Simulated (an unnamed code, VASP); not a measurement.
Al3Cu2: VASP beside the unnamed code

```
CELL_PARAMETERS angstrom
4.82785 0.00000 0.00000
0.00000 5.99310 0.00000
0.00000 0.00000 23.98965
ATOMIC_POSITIONS crystal
Cu 0.75000 0.50000 0.32251
Cu 0.25000 0.50000 0.32251
Cu 0.25000 0.00000 0.43862
Cu 0.75000 0.00000 0.43862
Cu 0.75000 0.50000 0.56138
Cu 0.25000 0.50000 0.56138
Cu 0.25000 0.00000 0.67749
Cu 0.75000 0.00000 0.67749
Al 0.00000 0.14959 0.35118
Al 0.50000 0.85041 0.35118
Al 0.00000 0.67001 0.40048
Al 0.50000 0.32999 0.40048
Al 0.50000 0.66194 0.47699
Al 0.00000 0.33806 0.47699
Al 0.50000 0.16195 0.52301
Al 0.00000 0.83805 0.52301
Al 0.00000 0.17001 0.59952
Al 0.50000 0.82999 0.59952
Al 0.00000 0.64959 0.64882
Al 0.50000 0.35041 0.64882
```

Alike in both runs: functional PBEsol; k mesh 7 × 6 × 1; occupations gaussian, width 0.1 eV; no spin polarisation.

The unnamed code relaxed the structure, and its values are those at the end. VASP's run is a single point on that final structure, the one shown.

|  | VASP | unnamed code |
| --- | --- | --- |
| version | VASP 6.6.1 | unnamed code |
| potentials or method | VASP PAW PBE potentials, release 64 (Cu, Al) | scalar-relativistic, plane waves, PAW |
| plane-wave cutoff (eV) | 520 | 420 |
| valence electrons in the cell | 124 | 188 |

|  | VASP | unnamed code | unnamed code less VASP |
| --- | --- | --- | --- |
| gap on the k mesh at the Fermi level (eV) | none | none | - |
| rms of the force components (eV/Å) | 0.011 | 0.003 | -0.0081 |

VASP's potentials were made for PBE, not for PBEsol. A gap of «none» marks a metal or a gap that the smearing closes. VASP's potentials hold 124 valence electrons a cell and the unnamed code's 188, so a difference there can come from the potentials and not from the codes. The unnamed code's warnings: xc potential rough in thin density.

Run times:

- unnamed code: 6.8 min of wall time on 2 threads of an AMD EPYC 7R43 (Zen 3), started by `dft run input.yaml --threads 2 --pin off --max-ram 5120MiB --backend cpu --events-out ev --progress --plain --runs-dir out`.

Each time is that of a single run on a shared host, so it is rough. The unnamed code's time covers its whole relaxation, of 5 steps. The unnamed code was a development build. These times show the scale of the cost.
